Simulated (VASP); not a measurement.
Here is a VASP 6.6.1 calculation.

File POSCAR:

```
RuC32
1.0
   -3.5716218665      3.5716218665      3.5716218665
    3.5716218665     -3.5716218665      3.5716218665
    3.5716218665      3.5716218665     -3.5716218665
C Ru
32 1
Direct
   -0.0217137963     -0.0246066326     -0.0239087197
   -0.0016012452      0.2523937113      0.7497051575
    0.0250774725      0.5093681795      0.5079574132
    0.0008673946      0.7536656213      0.2524560874
    0.2516096104     -0.0003642010      0.7546491734
    0.2493145262      0.2353995630      0.5495957996
    0.1954910010      0.4674164319      0.1958962843
    0.2526055584      0.7563798358      0.0001708347
    0.5007896371      0.0119030266      0.4956902696
    0.5489818785      0.2522239779      0.2478731937
    0.5009341748      0.5138749802      0.0294256651
    0.5095814876      0.7968566630      0.7595337758
    0.7582100616      0.0041318406      0.2536187561
    0.7481032331      0.2502101899      0.0010013507
    0.7484584322      0.4895853718      0.7920891693
    0.7748756788      0.7734830175      0.4996257836
    0.0056411520      0.0014488660      0.7471753772
    0.0046346228      0.2509498990      0.5096143013
   -0.0082956862      0.5026893486      0.2442665943
   -0.0012442311      0.7481224340      0.0038923553
    0.2472052761     -0.0097820967      0.5015282049
    0.1700798009      0.2299203950      0.1747198060
    0.2439969223      0.5073779607     -0.0051695341
    0.2576209281      0.7610712096      0.7558228998
    0.5101452764      0.0045652733      0.2507299586
    0.5001149540      0.2464298437     -0.0006174939
    0.5043366889      0.4554495867      0.7935094661
    0.5485576736      0.8208463947      0.5463687110
    0.7501554776      0.0038902158      0.0064255962
    0.7546397669      0.2487141568      0.7557891875
    0.7841801565      0.5108768803      0.4637382049
    0.7569798648      0.7629622576      0.2541759434
    0.4705783481      0.4706521833      0.4832932550
```

The input INCAR.step1:

```
ALGO     = Normal         # electronic algorithm
EDIFF    = 1E-5           # SCF threshold, eV
ENCUT    = 580            # plane-wave cutoff, eV
GGA      = PE             # functional
GGA_COMPAT= False        
ISMEAR   = -1             # smearing method
LASPH    = True           # aspherical terms in the spheres
LCHARG   = False          # write CHGCAR
LREAL    = Auto         
LWAVE    = True           # write WAVECAR
NBANDS   = 93             # bands
NELM     = 120            # most SCF steps
PREC     = Accurate       # precision mode
SIGMA    = 0.01           # smearing width, eV
```

The input INCAR.step2:

```
ALGO     = Normal         # electronic algorithm
EDIFF    = 1E-6           # SCF threshold, eV
ENCUT    = 580            # plane-wave cutoff, eV
GGA_COMPAT= False        
ISIF     = 2              # what is computed and relaxed
ISMEAR   = -1             # smearing method
ISTART   = 1            
LASPH    = True           # aspherical terms in the spheres
LCHARG   = True           # write CHGCAR
LELF     = True           # ELF
LMIXTAU  = True         
LREAL    = Auto         
LVHAR    = True         
LWAVE    = False          # write WAVECAR
METAGGA  = R2SCAN         # meta-GGA
NBANDS   = 93             # bands
NELM     = 120            # most SCF steps
PREC     = Accurate       # precision mode
SIGMA    = 0.01           # smearing width, eV
```

The input KPOINTS:

```
Automatic mesh
0
Gamma
  1 1 1
  0.25 0.25 0.25
```

Potentials or basis: VASP PAW PBE potentials, release 64 (C, Ru_pv).

Run with:

```sh
$ cat potpaw_PBE.64/C/POTCAR potpaw_PBE.64/Ru_pv/POTCAR > POTCAR
$ cp INCAR.step1 INCAR
$ mpirun -np 1 vasp_std > vasp.out
$ cp INCAR.step2 INCAR
$ mpirun -np 1 vasp_std > vasp.out
```

Q: Estimate the pressure.

A: 55.8 GPa.

Q: Predict the largest force.

A: 0.258 eV/Å.

Stress tensor (GPa, compression positive):
```
 50.18   3.89  -3.59
  3.89  62.38 -10.24
 -3.59 -10.24  54.78
```

Caveat: the k points lie up to 1.24 Å⁻¹ apart, too coarse for converged energies, forces and pressures; the PAW data sets were made with another functional, which shifts forces and pressure a little.

Time and hardware: the r2SCAN single point behind this (33 atoms in its input) needed 4.9 min on one MPI rank of Intel Xeon 8481C. The host was shared, so the time is rough.
